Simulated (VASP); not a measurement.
Runs of VASP 6.6.1 on V. The structure is cubic, space group Im-3m (No. 229). The conventional cell has a = 3.029 Å, b = 3.029 Å, c = 3.029 Å, α = 90.00°, β = 90.00°, γ = 90.00°. V (site symmetry m-3m) has 14 V at 2.62 to 3.03 Å within 3.5 Å. 

```tsv
smearing	gap on the mesh (eV)	pressure (GPa)	moment (μB)
fermi-dirac 0.025 eV	none	-8.7	0.00
fermi-dirac 0.15 eV	none	(a)	0.00
fermi-dirac 0.05 eV	none	-8.8	0.00
fermi-dirac 0.25 eV	none	-6.9	0.00
```

Alike in all rows: task single point; level PBE+D4; potentials or basis VASP PAW PBE potentials, release 64 (V_sv); spin collinear, ferromagnetic start; cell as given; k mesh 11 × 11 × 11, shifted; cutoff (eV) 500.

Task: Estimate the missing entries.

Result: (a) -8.2.

Caveats: the cell stands under tension; the moments typed at the start vanished in this run; so wide a smearing shifts energies and pressures (at least some runs).

A gap of «none» marks levels without a gap at the run's occupations.

Run times: 4 timed runs behind this (PBE+D4 single point) needed 25 to 39 s of wall time each, on one MPI rank of Intel Xeon (Emerald Rapids) or Intel Xeon 8481C. Launch command: `mpirun -np 1 vasp_std > vasp.out`. The hosts were shared with other jobs.
